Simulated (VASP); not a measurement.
# HfSiO4 (I4_1/amd) in VASP: single point with PBE+D3(BJ)

Aim: the single point of HfSiO4 with PBE+D3(BJ).

All numbers are computed with VASP 6.6.1; they aren't measurements. Logs are shortened: lines on timing, memory, paths and dates and some standing lists are left out, and cuts for length are marked.

## 1. The cell of the first run

The structure is tetragonal, space group I4_1/amd (No. 141). The conventional cell has a = 6.607 Å, b = 6.607 Å, c = 5.997 Å, α = 90.00°, β = 90.00°, γ = 90.00°. Hf (site symmetry -4m2) has 8 O at 2.12 to 2.27 Å within 2.8 Å. Within 2.2 Å of Si (site symmetry -4m2) lie 4 O at 1.63 Å. O (site symmetry m) has 1 Si at 1.63 Å and 2 Hf at 2.12 to 2.27 Å within 2.3 Å.

## 2. Single point, PBE+D3(BJ)

INCAR reads:

```
PREC = Accurate ; ENCUT = 520
EDIFF = 1E-6 ; ISMEAR = 0
SIGMA = 0.02 ; LREAL = F
LASPH = T ; NELM = 60
ALGO = Normal ; ISIF = 2
LWAVE = F ; LCHARG = F
GGA = PE ; IVDW = 12
NBANDS = 50
```

KPOINTS reads:

```
regular mesh
0
Gamma
  6 6 6
```

POSCAR reads:

```
HfSiO4
1.0
   -3.3035758465      3.3035758465      2.9982723016
    3.3035758465     -3.3035758465      2.9982723016
    3.3035758465      3.3035758465     -2.9982723016
Hf Si O
2 2 8
Direct
    0.7500000000      0.2500000000      0.5000000000
    0.0000000000      0.0000000000      0.0000000000
    0.2500000000      0.7500000000      0.5000000000
    0.5000000000      0.5000000000      0.0000000000
    0.1344185541      0.3192060311      0.8152125230
    0.0692060311      0.7539935081      0.6847874770
    0.5039935081      0.3192060311      0.1847874770
    0.0692060311      0.3844185541      0.3152125230
    0.6155814459      0.9307939689      0.6847874770
    0.6807939689      0.8655814459      0.1847874770
    0.2460064919      0.9307939689      0.3152125230
    0.6807939689      0.4960064919      0.8152125230
```

Potentials or basis: VASP PAW PBE potentials, release 64 (Hf_pv, Si, O).

Run with:

```sh
cat potpaw_PBE.64/Hf_pv/POTCAR potpaw_PBE.64/Si/POTCAR potpaw_PBE.64/O/POTCAR > POTCAR
mpirun -np 1 vasp_std > vasp.out
```

OUTCAR:

```text
PREC = Accurate
   ENCUT = 520
   EDIFF = 1E-6
   ISMEAR = 0
   LREAL = F
   LASPH = T
   NELM = 60
   ISIF = 2
   GGA = PE
   IVDW = 12
 IVDW          = 12

 ion  position               nearest neighbor table
   1  0.750  0.250  0.500-   5 2.12   7 2.12  10 2.12  12 2.12   9 2.27   6 2.27   8 2.27  11 2.27
                             3 3.00   3 3.00   2 3.63   2 3.63   2 3.63   2 3.63
   2  0.000  0.000  0.000-   6 2.12   8 2.12   9 2.12  11 2.12   7 2.27  10 2.27   5 2.27  12 2.27
                             4 3.00   4 3.00   1 3.63   1 3.63   1 3.63   1 3.63
   3  0.250  0.750  0.500-   6 1.63   8 1.63   9 1.63  11 1.63   1 3.00   1 3.00
   4  0.500  0.500  0.000-   5 1.63   7 1.63  10 1.63  12 1.63   2 3.00   2 3.00
   5  0.134  0.319  0.815-   4 1.63   1 2.12   2 2.27
   6  0.069  0.754  0.685-   3 1.63   2 2.12   1 2.27
   7  0.504  0.319  0.185-   4 1.63   1 2.12   2 2.27
   8  0.069  0.384  0.315-   3 1.63   2 2.12   1 2.27
   9  0.616  0.931  0.685-   3 1.63   2 2.12   1 2.27
  10  0.681  0.866  0.185-   4 1.63   1 2.12   2 2.27
  11  0.246  0.931  0.315-   3 1.63   2 2.12   1 2.27
  12  0.681  0.496  0.815-   4 1.63   1 2.12   2 2.27

  LATTYP: Found a body centered tetragonal cell.
 ALAT       =     6.6071516930
 C/A-ratio  =     0.9075839154

  Lattice vectors:

 A1 = (  -3.3035758465,   3.3035758465,   2.9982723016)
 A2 = (   3.3035758465,  -3.3035758465,   2.9982723016)
 A3 = (   3.3035758465,   3.3035758465,  -2.9982723016)

Analysis of symmetry for initial positions (statically):
=====================================================================
 Subroutine PRICEL returns:
 Original cell was already a primitive cell.

 Routine SETGRP: Setting up the symmetry group for a
 body centered tetragonal supercell.

 Subroutine GETGRP returns: Found 16 space group operations
 (whereof  8 operations were pure point group operations)
 out of a pool of 16 trial point group operations.

The static configuration has the point symmetry D_2d.
 The point group associated with its full space group is D_4h.

Analysis of symmetry for dynamics (positions and initial velocities):
=====================================================================
 Subroutine PRICEL returns:
 Original cell was already a primitive cell.

 Routine SETGRP: Setting up the symmetry group for a
 body centered tetragonal supercell.

 Subroutine GETGRP returns: Found 16 space group operations
 (whereof  8 operations were pure point group operations)
 out of a pool of 16 trial point group operations.

The dynamic configuration has the point symmetry D_2d.
 The point group associated with its full space group is D_4h.

 Subroutine INISYM returns: Found 16 space group operations
 (whereof  8 operations are pure point group operations),
 and found     1 'primitive' translations

----------------------------------------------------------------------------------------

                                     Primitive cell

  volume of cell :     130.8879

  direct lattice vectors                    reciprocal lattice vectors
    -3.303575846  3.303575846  2.998272302     0.000000000  0.151351149  0.166762705
     3.303575846 -3.303575846  2.998272302     0.151351149  0.000000000  0.166762705
     3.303575846  3.303575846 -2.998272302     0.151351149  0.151351149  0.000000000

  length of vectors
     5.551293862  5.551293862  5.551293862     0.225204285  0.225204285  0.214042848

  position of ions in fractional coordinates (direct lattice)
     0.750000000  0.250000000  0.500000000
     0.000000000  0.000000000  0.000000000
     0.250000000  0.750000000  0.500000000
     0.500000000  0.500000000  0.000000000
     0.134418554  0.319206031  0.815212523
     0.069206031  0.753993508  0.684787477
     0.503993508  0.319206031  0.184787477
     0.069206031  0.384418554  0.315212523
     0.615581446  0.930793969  0.684787477
     0.680793969  0.865581446  0.184787477
     0.246006492  0.930793969  0.315212523
     0.680793969  0.496006492  0.815212523

  ion indices of the primitive-cell ions
   primitive index   ion index
                 1           1
                 2           2
                 3           3
                 4           4
                 5           5
                 6           6
                 7           7
                 8           8
                 9           9
                10          10
                11          11
                12          12

----------------------------------------------------------------------------------------

 KPOINTS: regular mesh

Automatic generation of k-mesh.
 Grid dimensions read from file:
 generate k-points for:    6    6    6

 Generating k-lattice:

  Cartesian coordinates                     Fractional coordinates (reciprocal lattice)
     0.000000000  0.025225191  0.027793784     0.166666667  0.000000000 -0.000000000
     0.025225191  0.000000000  0.027793784     0.000000000  0.166666667 -0.000000000
     0.025225191  0.025225191  0.000000000     0.000000000  0.000000000  0.166666667

  Length of vectors
     0.037534048  0.037534048  0.035673808

  Shift w.r.t. Gamma in fractional coordinates (k-lattice)
     0.000000000  0.000000000  0.000000000

 Subroutine IBZKPT returns following result:
 ===========================================

 Found     30 irreducible k-points:

 Following reciprocal coordinates:
            Coordinates               Weight
  0.000000  0.000000  0.000000      1.000000
  0.166667  0.000000  0.000000      8.000000
  0.333333 -0.000000  0.000000      8.000000
  0.500000  0.000000  0.000000      4.000000
  0.166667  0.166667  0.000000      8.000000
  0.333333  0.166667  0.000000     16.000000
[... 16 lines left out ...]
 -0.333333 -0.333333  0.166667      8.000000
 -0.166667 -0.333333  0.166667      8.000000
 [... further k-points ...]
   k-points           NKPTS =     30   k-points in BZ     NKDIM =     30   number of bands    NBANDS=     50
   number of dos      NEDOS =    301   number of ions     NIONS =     12
   total plane-waves  NPLWV =  74088
   dimension x,y,z NGX =    42 NGY =   42 NGZ =   42
   dimension x,y,z NGXF=    84 NGYF=   84 NGZF=   84
   ions per type =               2   2   8
   NGX,Y,Z   is equivalent  to a cutoff of  12.58, 12.58, 12.58 a.u.
   NGXF,Y,Z  is equivalent  to a cutoff of  25.16, 25.16, 25.16 a.u.
 SYSTEM =  unknown system
   PREC   = accura    normal or accurate (medium, high low for compatibility)
   ISTART =      0    job   : 0-new  1-cont  2-samecut
   ICHARG =      2    charge: 1-file 2-atom 10-const
   ISPIN  =      1    spin polarized calculation?
   LNONCOLLINEAR =      F non collinear calculations
   LSORBIT =      F    spin-orbit coupling
   LASPH  =      T    aspherical Exc in radial PAW
   ENCUT  =  520.0 eV  38.22 Ry    6.18 a.u.  10.32 10.32 10.32*2*pi/ulx,y,z
   NELM   =     60;   NELMIN=  2; NELMDL= -5     # of ELM steps
   EDIFF  = 0.1E-05   stopping-criterion for ELM
   LREAL  =      F    real-space projection
   EDIFFG = 0.1E-04   stopping-criterion for IOM
   NSW    =      0    number of steps for IOM
   IBRION =     -1    ionic relax: 0-MD 1-quasi-New 2-CG
   NFREE  =      0    steps in history (QN), initial steepest desc. (CG)
   ISIF   =      2    stress and relaxation
   ISYM   =      2    0-nonsym 1-usesym 2-fastsym
   POTIM  = 0.5000    time-step for ionic-motion
   TEBEG  =    0.0;   TEEND  =   0.0 temperature during run
   PSTRESS=    0.0 pullay stress
   NELECT =      76.0000    total number of electrons
   NUPDOWN=      -1.0000    fix difference up-down
   EMIN   =  10.00;   EMAX   =-10.00  energy-range for DOS
   EFERMI =   0.00;   METHOD = LEGACY
   ISMEAR =     0;   SIGMA  =   0.02  broadening in eV -4-tet -1-fermi 0-gaus
   EFERMI_NEDOS =   21; number of points for ismear=-14 and -15
   IALGO  =     38    algorithm
   IMIX   =      4    mixing-type and parameters
     AMIX     =   0.40;   BMIX     =  1.00
     AMIX_MAG =   1.60;   BMIX_MAG =  1.00
  volume/ion in A,a.u.               =      10.91        73.61
  Fermi-wavevector in a.u.,A,eV,Ry     =   1.365776  2.580942 25.379548  1.865344
  Thomas-Fermi vector in A             =   2.491975
   LORBIT       =      0    0 simple, 1 ext, 2 COOP (PROOUT), +10 PAW based schemes
   GGA     = PE    functional components
   LHFCALC =     F    Hartree Fock is set to
   AEXX    =    0.0000 exact exchange contribution
   IVDW    =    12    specifies the selected vdW correction
   LEPSILON=     F    determine dielectric tensor
   LRPA    =     F    only Hartree local field effects (RPA)
 non-spin polarized calculation
 Gauss-broadening in eV      SIGMA  =   0.02
  energy-cutoff  :      520.00
  volume of cell :      130.89
 maximum number of plane-waves:      3572
 NGX is ok and might be reduce to    42
   NGX = 21   NGY = 21   NGZ = 21

 number of electron      76.0000011 magnetization

 Free energy of the ion-electron system (eV)
  ---------------------------------------------------
  ext. energy  EPLUGINS =         0.00000000
  ---------------------------------------------------
  free energy    TOTEN  =      -108.65884195 eV

  energy without entropy =     -108.65884195  energy(sigma->0) =     -108.65884195

 E-fermi :   3.2666     XC(G=0): -11.0145

 val. band max:        3.1793234049   @ k =   0.0000   0.0000   0.0000
 cond. band min:       8.5264955359   @ k =   0.3333   0.3333   0.1667
 fundamental gap:      5.3471721311
 Fermi energy:         3.2666197469

 k-point     1 :       0.0000    0.0000    0.0000
  band No.  band energies     occupation
      1     -26.2132      2.00000
      2     -26.2132      2.00000
      3     -26.1466      2.00000
      4     -26.1361      2.00000
      5     -26.0467      2.00000
      6     -26.0467      2.00000
[... 42 lines left out ...]
     49      12.3171      0.00000
     50      12.8706      0.00000
[... 1217 lines left out ...]
     49      11.8843      0.00000
     50      12.7866      0.00000

 [... further k-points ...]

------------------------ aborting loop because EDIFF is reached ----------------------------------------

 Edisp (eV)   -2.46300

 E8    (eV) :    -0.9820

  FORCE on cell =-STRESS in cart. coord.  units (eV):
  Direction    XX          YY          ZZ          XY          YZ          ZX
  --------------------------------------------------------------------------------------
  -------------------------------------------------------------------------------------
  Total      -1.44750    -1.44750    -1.14501     0.00000    -0.00000     0.00000
  in kB     -17.71866   -17.71866   -14.01585     0.00000    -0.00000     0.00000
  external pressure =      -16.48 kB  Pullay stress =        0.00 kB

 VOLUME and BASIS-vectors are now :
 -----------------------------------------------------------------------------
  energy-cutoff  :      520.00
  volume of cell :      130.89
      direct lattice vectors                 reciprocal lattice vectors
    -3.303575846  3.303575846  2.998272302     0.000000000  0.151351149  0.166762705
     3.303575846 -3.303575846  2.998272302     0.151351149  0.000000000  0.166762705
     3.303575846  3.303575846 -2.998272302     0.151351149  0.151351149  0.000000000

 POSITION                                       TOTAL-FORCE (eV/Angst)
 -----------------------------------------------------------------------------------
     -0.00000      3.30358      1.49914        -0.000000     -0.000000     -0.000000
      0.00000      0.00000      0.00000         0.000000     -0.000000     -0.000000
      3.30358     -0.00000      1.49914        -0.000000     -0.000000     -0.000000
      0.00000      0.00000      2.99827         0.000000     -0.000000     -0.000000
      3.30358      2.08266     -1.08414         0.000000     -0.132485     -0.135941
      4.52449      0.00000      0.41500         0.132485     -0.000000     -0.135941
      0.00000      1.22092      1.91413         0.000000      0.132485     -0.135941
      2.08266      0.00000      0.41500        -0.132485     -0.000000     -0.135941
      3.30358      1.22092      2.58328        -0.000000      0.132485      0.135941
      1.22092      0.00000      4.08241         0.132485     -0.000000      0.135941
      3.30358     -1.22092      2.58328        -0.000000     -0.132485      0.135941
      2.08266      3.30358      1.08414        -0.132485     -0.000000      0.135941
 -----------------------------------------------------------------------------------
    total drift:                                0.000000      0.000000     -0.000000

  FREE ENERGIE OF THE ION-ELECTRON SYSTEM (eV)
  ---------------------------------------------------
  free  energy   TOTEN  =      -111.1218386089 eV

  energy  without entropy=     -111.1218386089  energy(sigma->0) =     -111.12183861
```

It took 3.4 min on 1 thread of Intel Xeon Platinum 8375C at 2.90GHz (Ice Lake), shared host; peak memory 0.36 GiB.

What came out:

| Item | Value |
| --- | --- |
| Free energy | -111.1218 eV |
| Pressure | -1.6 GPa |
| Largest force | 0.190 eV/Å |
| Band gap on the k mesh | 5.35 eV (least direct gap 5.69 eV) |
| Dispersion energy per atom | -0.205 eV |

Forces on the atoms (eV/Å):
```
Hf   0.000  0.000  0.000
Hf   0.000  0.000  0.000
Si   0.000  0.000  0.000
Si   0.000  0.000  0.000
O    0.000 -0.132 -0.136
O    0.132  0.000 -0.136
O    0.000  0.132 -0.136
O   -0.132  0.000 -0.136
O    0.000  0.132  0.136
O    0.132  0.000  0.136
O    0.000 -0.132  0.136
O   -0.132  0.000  0.136
```

Caveat: spin-orbit coupling is left out, which moves the levels of the heavy elements. A k mesh can miss the band edges.
